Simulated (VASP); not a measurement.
A run of VASP 6.6.1:

File INCAR:

```
SYSTEM = BaTiO3
PREC = Accurate ; ENCUT = 1340
EDIFF = 1E-6 ; ISMEAR = 0
SIGMA = 0.02 ; LREAL = .FALSE.
LASPH = .TRUE. ; NELM = 120
ALGO = Normal ; ISIF = 2
LWAVE = .FALSE. ; LCHARG = .FALSE.
NBANDS = 28 ; GGA_COMPAT = .FALSE.
```

File KPOINTS:

```
Automatic mesh
0
G
  8 8 8
  0 0 0
```

Contents of POSCAR:

```
BaTiO3
1.0
    3.8127320756      0.0000000000      0.0000000000
    0.0000000000      3.8127320756      0.0000000000
    0.0000000000      0.0000000000      3.8127320756
Ba Ti O
1 1 3
Direct
    0.0000000000      0.0000000000      0.0000000000
    0.5000000000      0.5000000000      0.5000000000
    0.5000000000      0.5000000000      0.0000000000
    0.0000000000      0.5000000000      0.5000000000
    0.5000000000      0.0000000000      0.5000000000
```

Potentials or basis: VASP PAW LDA potentials, release 64 (Ba_sv, Ti_sv, O_h).

Command:

```sh
$ cat potpaw_LDA.64/Ba_sv/POTCAR potpaw_LDA.64/Ti_sv/POTCAR potpaw_LDA.64/O_h/POTCAR > POTCAR
$ mpirun -np 1 vasp_std > vasp.out
```

Hardware: 1 thread of AMD EPYC 7R13 Processor (Zen 3), on a shared host.

Question: How long does it take, and how much memory?

Answer: Wall time 3.7 min on 1 thread of AMD EPYC 7R13 Processor (Zen 3), with other jobs on the host, peak memory 0.41 GiB. Counts: scf iterations 17, k points 35.
